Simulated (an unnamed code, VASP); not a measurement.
## P: VASP beside the unnamed code

```
P
1.0
     4.91758    0.00000    0.00000
     0.00000    4.91758    0.00000
     0.00000    0.00000    4.91758
P
8
Direct
  0.50000 0.50000 0.50000
  0.00000 0.00000 0.00000
  0.25000 0.00000 0.50000
  0.50000 0.25000 0.00000
  0.50000 0.75000 0.00000
  0.75000 0.00000 0.50000
  0.00000 0.50000 0.75000
  0.00000 0.50000 0.25000
```

Alike in both runs: functional r2SCAN; k mesh 8 × 8 × 8; occupations gaussian, width 0.1 eV; no spin polarisation.

The unnamed code relaxed the structure, and its values are those at the end. VASP's run is a single point on that final structure, the one shown.

|  | VASP | unnamed code |
| --- | --- | --- |
| version | VASP 6.6.1 | unnamed code |
| potentials or method | VASP PAW PBE potentials, release 64 (P) | scalar-relativistic, plane waves, PAW |
| plane-wave cutoff (eV) | 520 | 500 |
| valence electrons in the cell | 40 | 40 |

The unnamed code gave:

```
gap on the k mesh at the Fermi level (eV) : none
pressure (GPa)                            : 0.0
```

**Question.** Which values does VASP return?

**Answer.** gap on the k mesh at the Fermi level (eV): none; pressure (GPa): -0.1.

VASP's potentials were made for PBE, not for r2SCAN. A gap of «none» marks a metal or a gap that the smearing closes.
